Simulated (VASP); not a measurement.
A run of VASP 6.6.1 is set up as follows.

The input INCAR:

```
SYSTEM = CdSe
ALGO     = Normal         ! electronic algorithm
EDIFF    = 1E-6           ! SCF threshold, eV
ENCUT    = 400            ! plane-wave cutoff, eV
GGA      = PS             ! functional
GGA_COMPAT= .False.      
ISIF     = 2              ! what is computed and relaxed
ISMEAR   = -1             ! smearing method
LASPH    = .True.         ! aspherical terms in the spheres
LCHARG   = .True.         ! write CHGCAR
LELF     = .True.         ! ELF
LREAL    = .False.        ! projectors in reciprocal space
LVHAR    = .True.       
LWAVE    = .False.        ! write WAVECAR
NBANDS   = 26             ! bands
NELM     = 120            ! most SCF steps
PREC     = Accurate       ! precision mode
SIGMA    = 0.05           ! smearing width, eV
```

File KPOINTS:

```
k-points
0
Gamma
  6 6 4
  0 0 0
```

POSCAR

```
CdSe
1.0
    3.0329650000      3.0329650000      0.0000000000
   -3.0329650000      3.0329650000      0.0000000000
    0.0000000000      0.0000000000      6.1026688139
Cd Se
2 2
Direct
    0.0000000000      0.0000000000      0.0000000000
    0.5000000000      0.5000000000      0.5000000000
    0.5000000000      0.0000000000      0.2500000000
    0.0000000000      0.5000000000      0.7500000000
```

Potentials or basis: VASP PAW PBE potentials, release 64 (Cd, Se).

The run is started by

```sh
$ cat potpaw_PBE.64/Cd/POTCAR potpaw_PBE.64/Se/POTCAR > POTCAR
$ mpirun -np 1 vasp_std > vasp.out
```

Q: Predict the pressure.

A: 0.0 GPa.

Q: What does it give for the band gap on the k mesh?

A: 0.48 eV.

Stress tensor (GPa, compression positive):
```
 0.09  0.00  0.00
 0.00  0.09  0.00
 0.00  0.00 -0.04
```

Caveat: semilocal functionals underestimate gaps, and a narrow one can read as zero; the PAW data sets were made with another functional, which shifts forces and pressure a little.

Timing: the PBEsol single point behind this (4 atoms in its input) took 38 s of wall time on one MPI rank of Intel Xeon 8481C. The host was shared with other jobs, which can slow a run.
